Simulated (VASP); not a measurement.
The system is Cu2IBr.

```xyz
4
Lattice="1.9685 1.1365 6.3876 -1.9685 1.1365 6.3876 0.0000 -2.2731 6.3876" Properties=species:S:1:pos:R:3 pbc="T T T"
Cu    0.0000    0.0000   14.3907
Cu    0.0000    0.0000    4.7721
I     0.0000    0.0000    0.0000
Br    0.0000    0.0000    9.5814
```

Base run:

| Item | Value |
| --- | --- |
| Program | VASP 6.6.1 |
| Functional | PBE |
| Potentials or basis | VASP PAW PBE potentials, release 64 (Cu, I, Br) |
| Cutoff | 600 eV |
| k mesh | 5 × 5 × 5 |
| Occupations | gaussian, width 0.01 eV |
| Spin | no spin polarisation |

Its results: band gap on the k mesh 0.21 eV (least direct gap 0.33 eV); pressure 0.9 GPa; largest force 0.033 eV/Å.

Question: The run is repeated on the same cell with these changes: k mesh from 5 × 5 × 5 to 3 × 3 × 3. What comes out?

Answer: Band gap on the k mesh 0.36 eV; pressure 1.8 GPa; largest force 0.054 eV/Å.

Caveats: some runs use coarse meshes; semilocal functionals underestimate gaps, and a narrow one can read as zero; spin-orbit coupling is left out, which moves the levels of the heavy elements.

A k mesh can miss the band edges.

Cost: of two timed runs behind this (PBE single point; inputs of 4 atoms), the shorter took 64 s of wall time and the longer 2.8 min, on one MPI rank of Intel Xeon (Emerald Rapids) or Intel Xeon 8481C. Launch command: `mpirun -np 1 vasp_std > vasp.out`. The hosts were shared, so the times are rough.
